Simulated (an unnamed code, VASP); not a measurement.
**BaCd3Sn2 in VASP and in the unnamed code**

```
CELL_PARAMETERS angstrom
0.00436 -0.02128 5.00514
6.38430 0.00392 0.00681
0.00618 11.11530 -0.05435
ATOMIC_POSITIONS crystal
Ba 0.50061 0.00175 0.00034
Ba 0.49932 0.49809 0.50006
Cd 0.99983 0.00376 0.50000
Cd 0.00032 0.49675 0.00001
Cd 0.00017 0.75115 0.24886
Cd 0.99957 0.24984 0.75013
Cd 0.00044 0.25024 0.25018
Cd 0.99971 0.74908 0.74921
Sn 0.50254 0.50138 0.16692
Sn 0.50147 0.99744 0.66727
Sn 0.49800 0.99783 0.33347
Sn 0.49803 0.50269 0.83354
```

Change from the starting cell: cell x2, atoms moved at random (sigma 0.1 Å) and cell strained at random (1.5 %), then relaxed without symmetry.

Alike in both runs: functional PBE; k mesh 4 × 4 × 2; occupations gaussian, width 0.2 eV; no spin polarisation.

The unnamed code relaxed the structure, and its values are those at the end. VASP's run is a single point on that final structure, the one shown.

|  | VASP | unnamed code |
| --- | --- | --- |
| version | VASP 6.6.1 | unnamed code |
| potentials or method | VASP PAW PBE potentials, release 64 (Ba_sv, Cd, Sn_d), cutoff 500 eV | scalar-relativistic, plane waves, PAW |
| valence electrons in the cell | 148 | 196 |

The unnamed code gave:

| Item | Value |
| --- | --- |
| gap on the k mesh at the Fermi level (eV) | none |
| pressure (GPa) | 0.0 |
| rms of the force components (eV/Å) | 0.004 |

Question: Estimate VASP's values.

Answer: gap on the k mesh at the Fermi level (eV): none; pressure (GPa): 0.2; rms of the force components (eV/Å): 0.004.

A gap of «none» marks a metal or a gap that the smearing closes. VASP's potentials hold 148 valence electrons a cell and the unnamed code's 196, so a difference there can come from the potentials and not from the codes.

Neither program's run includes spin-orbit coupling.

How long it took:

- unnamed code: 106 s of wall time on 4 threads of an Intel Xeon at 2.7 GHz, started by `dft run input.yaml --threads 4 --pin off --max-ram 8192MiB --backend cpu --events-out ev --progress --plain --runs-dir out`.

Each time is that of a single run on a shared host, so it is rough. The unnamed code's time covers its whole relaxation, of 5 steps. The unnamed code was a development build. These times show the scale of the cost.
